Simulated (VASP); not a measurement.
A run of VASP 6.6.1:

File INCAR:

```
SYSTEM = Gd
ALGO = Normal
EDIFF = 1E-6
EDIFFG = -0.01
ENCUT = 600
GGA = CA
IBRION = 2
ISIF = 3
ISMEAR = -1
ISPIN = 2
LASPH = .TRUE.
LCHARG = .FALSE.
LMAXMIX = 6
LORBIT = 11
LREAL = .FALSE.
LWAVE = .FALSE.
MAGMOM = 7 -7
NELM = 150
NSW = 80
PREC = Accurate
SIGMA = 0.05
```

The input KPOINTS:

```
k-points
0
G
  10 10 6
  0 0 0
```

The input POSCAR:

```
Gd
1.0
    3.6360007066      0.0000000000      0.0000000000
   -1.8180003533      3.1488689801      0.0000000000
    0.0000000000      0.0000000000      5.7826000000
Gd
2
Direct
    0.3333333333      0.6666666667      0.2500000000
    0.6666666667      0.3333333333      0.7500000000
```

Potentials or basis: VASP PAW PBE potentials, release 64 (Gd).

Launch:

```sh
$ cat potpaw_PBE.64/Gd/POTCAR > POTCAR
$ mpirun -np 1 vasp_std > vasp.out
```

Hardware: 1 thread of Oxide Virtual Turin-like Processor, with other jobs on the host.

Task: Estimate the wall time of this run.

Result: Wall time 55 min on 1 thread of Oxide Virtual Turin-like Processor (shared host), peak memory 0.27 GiB. Counts: scf iterations 178, k points 56, ion steps 10.
